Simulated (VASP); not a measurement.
# CoO (Fm-3m) in VASP: a series of runs

The runs below take CoO through single point, relaxation of cell and atoms, with PBEsol.

Everything below comes from runs of VASP 6.6.1. Logs are shortened: lines on timing, memory, paths and dates and some standing lists are left out, and cuts for length are marked.

## (1) The cell of the first run

The structure is cubic, space group Fm-3m (No. 225). The conventional cell has a = 4.166 Å, b = 4.166 Å, c = 4.166 Å, α = 90.00°, β = 90.00°, γ = 90.00°. Co (site symmetry m-3m) has 6 O at 2.08 Å within 2.8 Å. O (site symmetry m-3m) has 6 Co at 2.08 Å within 2.8 Å.

## (2) Single point, PBEsol, collinear spin, ferromagnetic start

The input, INCAR:

```
SYSTEM = CoO
PREC = Accurate ; ENCUT = 520
EDIFF = 1E-6 ; ISMEAR = 0
SIGMA = 0.1 ; LREAL = .False.
LASPH = .True. ; NELM = 150
ALGO = Normal ; ISIF = 2
LWAVE = .False. ; LCHARG = .False.
ISPIN = 2 ; MAGMOM = 2.74 0.35
LORBIT = 11 ; LMAXMIX = 4
GGA = PS ; NBANDS = 18
```

The input, KPOINTS:

```
Automatic mesh
0
Gamma
  16 16 16
  0 0 0
```

The input, POSCAR:

```
CoO
1.0
    0.0000000000      2.0831436472      2.0831436472
    2.0831436472      0.0000000000      2.0831436472
    2.0831436472      2.0831436472      0.0000000000
Co O
1 1
Direct
    0.0000000000      0.0000000000      0.0000000000
    0.5000000000      0.5000000000      0.5000000000
```

Potentials or basis: VASP PAW PBE potentials, release 64 (Co, O).

Command:

```bash
cat potpaw_PBE.64/Co/POTCAR potpaw_PBE.64/O/POTCAR > POTCAR
mpirun -np 1 vasp_std > vasp.out
```

OUTCAR:

```text
SYSTEM = CoO
   PREC = Accurate
   ENCUT = 520
   EDIFF = 1E-6
   ISMEAR = 0
   LREAL = .False.
   LASPH = .True.
   NELM = 150
   ISIF = 2
   ISPIN = 2
   LORBIT = 11
   GGA = PS

 ion  position               nearest neighbor table
   1  0.000  0.000  0.000-   2 2.08   2 2.08   2 2.08   2 2.08   2 2.08   2 2.08
   2  0.500  0.500  0.500-   1 2.08   1 2.08   1 2.08   1 2.08   1 2.08   1 2.08

  LATTYP: Found a face centered cubic cell.
 ALAT       =     4.1662872944

  Lattice vectors:

 A1 = (   0.0000000000,   2.0831436472,   2.0831436472)
 A2 = (   2.0831436472,   0.0000000000,   2.0831436472)
 A3 = (   2.0831436472,   2.0831436472,   0.0000000000)

Analysis of symmetry for initial positions (statically):
=====================================================================
 Subroutine PRICEL returns:
 Original cell was already a primitive cell.

 Routine SETGRP: Setting up the symmetry group for a
 face centered cubic supercell.

 Subroutine GETGRP returns: Found 48 space group operations
 (whereof 48 operations were pure point group operations)
 out of a pool of 48 trial point group operations.

The static configuration has the point symmetry O_h .

Analysis of symmetry for dynamics (positions and initial velocities):
=====================================================================
 Subroutine PRICEL returns:
 Original cell was already a primitive cell.

 Routine SETGRP: Setting up the symmetry group for a
 face centered cubic supercell.

 Subroutine GETGRP returns: Found 48 space group operations
 (whereof 48 operations were pure point group operations)
 out of a pool of 48 trial point group operations.

The dynamic configuration has the point symmetry O_h .

Analysis of structural, dynamic, and magnetic symmetry:
=====================================================================
 Subroutine PRICEL returns:
 Original cell was already a primitive cell.

 Routine SETGRP: Setting up the symmetry group for a
 face centered cubic supercell.

 Subroutine GETGRP returns: Found 48 space group operations
 (whereof 48 operations were pure point group operations)
 out of a pool of 48 trial point group operations.

The overall configuration has the point symmetry O_h .

 Subroutine INISYM returns: Found 48 space group operations
 (whereof 48 operations are pure point group operations),
 and found     1 'primitive' translations

----------------------------------------------------------------------------------------

                                     Primitive cell

  volume of cell :      18.0796

  direct lattice vectors                    reciprocal lattice vectors
     0.000000000  2.083143647  2.083143647    -0.240021854  0.240021854  0.240021854
     2.083143647  0.000000000  2.083143647     0.240021854 -0.240021854  0.240021854
     2.083143647  2.083143647  0.000000000     0.240021854  0.240021854 -0.240021854

  length of vectors
     2.946009998  2.946009998  2.946009998     0.415730046  0.415730046  0.415730046

  position of ions in fractional coordinates (direct lattice)
     0.000000000  0.000000000  0.000000000
     0.500000000  0.500000000  0.500000000

  ion indices of the primitive-cell ions
   primitive index   ion index
                 1           1
                 2           2

----------------------------------------------------------------------------------------

 KPOINTS: Automatic mesh

Automatic generation of k-mesh.
 Grid dimensions read from file:
 generate k-points for:   16   16   16

 Generating k-lattice:

  Cartesian coordinates                     Fractional coordinates (reciprocal lattice)
    -0.015001366  0.015001366  0.015001366     0.062500000  0.000000000  0.000000000
     0.015001366 -0.015001366  0.015001366     0.000000000  0.062500000  0.000000000
     0.015001366  0.015001366 -0.015001366     0.000000000  0.000000000  0.062500000

  Length of vectors
     0.025983128  0.025983128  0.025983128

  Shift w.r.t. Gamma in fractional coordinates (k-lattice)
     0.000000000  0.000000000  0.000000000

 Subroutine IBZKPT returns following result:
 ===========================================

 Found    145 irreducible k-points:

 Following reciprocal coordinates:
            Coordinates               Weight
  0.000000  0.000000  0.000000      1.000000
  0.062500  0.000000  0.000000      8.000000
  0.125000  0.000000  0.000000      8.000000
  0.187500  0.000000  0.000000      8.000000
  0.250000  0.000000  0.000000      8.000000
  0.312500  0.000000  0.000000      8.000000
[... 16 lines left out ...]
 -0.125000  0.062500  0.000000     24.000000
 -0.062500  0.062500  0.000000     12.000000
 [... further k-points ...]
   k-points           NKPTS =    145   k-points in BZ     NKDIM =    145   number of bands    NBANDS=     18
   number of dos      NEDOS =    301   number of ions     NIONS =      2
   total plane-waves  NPLWV =  13824
   dimension x,y,z NGX =    24 NGY =   24 NGZ =   24
   dimension x,y,z NGXF=    48 NGYF=   48 NGZF=   48
   ions per type =               1   1
   NGX,Y,Z   is equivalent  to a cutoff of  13.54, 13.54, 13.54 a.u.
   NGXF,Y,Z  is equivalent  to a cutoff of  27.09, 27.09, 27.09 a.u.
 SYSTEM =  CoO
   PREC   = accura    normal or accurate (medium, high low for compatibility)
   ISTART =      0    job   : 0-new  1-cont  2-samecut
   ICHARG =      2    charge: 1-file 2-atom 10-const
   ISPIN  =      2    spin polarized calculation?
   LNONCOLLINEAR =      F non collinear calculations
   LSORBIT =      F    spin-orbit coupling
   LASPH  =      T    aspherical Exc in radial PAW
   ENCUT  =  520.0 eV  38.22 Ry    6.18 a.u.   5.48  5.48  5.48*2*pi/ulx,y,z
   NELM   =    150;   NELMIN=  2; NELMDL= -5     # of ELM steps
   EDIFF  = 0.1E-05   stopping-criterion for ELM
   LREAL  =      F    real-space projection
   EDIFFG = 0.1E-04   stopping-criterion for IOM
   NSW    =      0    number of steps for IOM
   IBRION =     -1    ionic relax: 0-MD 1-quasi-New 2-CG
   NFREE  =      0    steps in history (QN), initial steepest desc. (CG)
   ISIF   =      2    stress and relaxation
   ISYM   =      2    0-nonsym 1-usesym 2-fastsym
   POTIM  = 0.5000    time-step for ionic-motion
   TEBEG  =    0.0;   TEEND  =   0.0 temperature during run
   PSTRESS=    0.0 pullay stress
   NELECT =      15.0000    total number of electrons
   NUPDOWN=      -1.0000    fix difference up-down
   EMIN   =  10.00;   EMAX   =-10.00  energy-range for DOS
   EFERMI =   0.00;   METHOD = LEGACY
   ISMEAR =     0;   SIGMA  =   0.10  broadening in eV -4-tet -1-fermi 0-gaus
   EFERMI_NEDOS =   21; number of points for ismear=-14 and -15
   IALGO  =     38    algorithm
   IMIX   =      4    mixing-type and parameters
     AMIX     =   0.40;   BMIX     =  1.00
     AMIX_MAG =   1.60;   BMIX_MAG =  1.00
  volume/ion in A,a.u.               =       9.04        61.00
  Fermi-wavevector in a.u.,A,eV,Ry     =   1.538306  2.906977 32.196622  2.366385
  Thomas-Fermi vector in A             =   2.644693
   LORBIT       =     11    0 simple, 1 ext, 2 COOP (PROOUT), +10 PAW based schemes
   GGA     = PS    functional components
   LHFCALC =     F    Hartree Fock is set to
   AEXX    =    0.0000 exact exchange contribution
   IVDW    =     0    specifies the selected vdW correction
   LEPSILON=     F    determine dielectric tensor
   LRPA    =     F    only Hartree local field effects (RPA)
 spin polarized calculation
 Gauss-broadening in eV      SIGMA  =   0.10
  energy-cutoff  :      520.00
  volume of cell :       18.08
 maximum number of plane-waves:       531
 NGX is ok and might be reduce to    24

 number of electron      14.9999998 magnetization       2.6876056

 Free energy of the ion-electron system (eV)
  ---------------------------------------------------
  ext. energy  EPLUGINS =         0.00000000
  ---------------------------------------------------
  free energy    TOTEN  =       -13.99890153 eV

  energy without entropy =      -13.97820990  energy(sigma->0) =      -13.98855571

 E-fermi :   8.7954     XC(G=0): -13.0497

 val. band max:        8.7949664008   @ k =  -0.3125   0.1875   0.0000
 cond. band min:       8.7987983003   @ k =   0.4375   0.1250   0.0625
 fundamental gap:      0.0038318995
 Fermi energy:         8.7953687192

 spin component 1

 k-point     1 :       0.0000    0.0000    0.0000
  band No.  band energies     occupation
      1     -12.0934      1.00000
      2       5.2473      1.00000
      3       5.2473      1.00000
      4       5.2473      1.00000
      5       5.5687      1.00000
      6       5.5687      1.00000
[... 10 lines left out ...]
     17      31.2887      0.00000
     18      34.3812      0.00000
[... 463 lines left out ...]
 k-point    24 :      -0.0625    0.0625    0.0000
  band No.  band energies     occupation
      1     -11.9708      1.00000
      2       4.1207      1.00000
      3       4.2552      1.00000
      4       4.7350      1.00000
      5       5.7084      1.00000
      6       5.7091      1.00000
[... 10 lines left out ...]
     17      32.7850      0.00000
     18      35.4006      0.00000

 [... further k-points ...]

 spin component 2

 k-point     1 :       0.0000    0.0000    0.0000
  band No.  band energies     occupation
      1     -11.6374      1.00000
      2       5.7657      1.00000
      3       5.7657      1.00000
      4       5.7657      1.00000
      5       7.5245      1.00000
      6       7.5245      1.00000
[... 10 lines left out ...]
     17      32.1863      0.00000
     18      35.1837      0.00000
[... 463 lines left out ...]
 k-point    24 :      -0.0625    0.0625    0.0000
  band No.  band energies     occupation
      1     -11.5124      1.00000
      2       4.8628      1.00000
      3       5.3210      1.00000
      4       5.4604      1.00000
      5       7.5866      1.00000
      6       7.7174      1.00000
[... 10 lines left out ...]
     17      33.5977      0.00000
     18      36.2182      0.00000

 [... further k-points ...]

------------------------ aborting loop because EDIFF is reached ----------------------------------------

  FORCE on cell =-STRESS in cart. coord.  units (eV):
  Direction    XX          YY          ZZ          XY          YZ          ZX
  --------------------------------------------------------------------------------------
  -------------------------------------------------------------------------------------
  Total       -0.1042156     -0.1042156     -0.1042156     -0.0000000      0.0000000      0.0000000
  in kB       -9.2353990     -9.2353990     -9.2353990     -0.0000000      0.0000000      0.0000000
  external PRESSURE =      -9.2353990 kB  Pullay stress =       0.0000000 kB

 VOLUME and BASIS-vectors are now :
 -----------------------------------------------------------------------------
  energy-cutoff  :      520.00
  volume of cell :       18.08
      direct lattice vectors                 reciprocal lattice vectors
     0.000000000  2.083143647  2.083143647    -0.240021854  0.240021854  0.240021854
     2.083143647  0.000000000  2.083143647     0.240021854 -0.240021854  0.240021854
     2.083143647  2.083143647  0.000000000     0.240021854  0.240021854 -0.240021854

 POSITION                                       TOTAL-FORCE (eV/Angst)
 -----------------------------------------------------------------------------------
      0.00000      0.00000      0.00000         0.000000     -0.000000      0.000000
      2.08314      2.08314      2.08314        -0.000000      0.000000     -0.000000
 -----------------------------------------------------------------------------------
    total drift:                                0.000000     -0.000000     -0.000000

  FREE ENERGIE OF THE ION-ELECTRON SYSTEM (eV)
  ---------------------------------------------------
  free  energy   TOTEN  =       -13.9989015277 eV

  energy  without entropy=      -13.9782098971  energy(sigma->0) =      -13.98855571

 total charge

# of ion       s       p       d       tot
------------------------------------------
    1        0.315   0.406   7.213   7.934
    2        1.552   3.424   0.000   4.976
--------------------------------------------------
tot          1.868   3.830   7.213  12.910

 magnetization (x)

# of ion       s       p       d       tot
------------------------------------------
    1        0.021   0.019   2.343   2.383
    2        0.031   0.230   0.000   0.260
--------------------------------------------------
tot          0.051   0.249   2.343   2.644
```

Wall time 54 s (1 thread of Intel Xeon 8481C, shared host); peak memory 0.21 GiB.

Results:

```
Free energy                                           : -13.9989 eV
Pressure                                              : -0.9 GPa
Net moment                                            : 2.69 μB per cell
Site moments                                          : Co +2.38; O +0.26 μB
Valence electrons inside the program's atomic spheres : Co 7.93; O 4.98
```

Caveat: the PAW data sets were made with another functional, which shifts forces and pressure a little; a cell with one magnetic atom can't hold antiferromagnetic order, which such compounds often take; semilocal functionals often make such compounds metallic where correlation or magnetic order opens a gap, which also shifts bond lengths. With open d or f shells a metallic result of PBEsol can be an artefact of self-interaction; +U or a hybrid may open a gap.

(Part 1 of 2 ends here.)
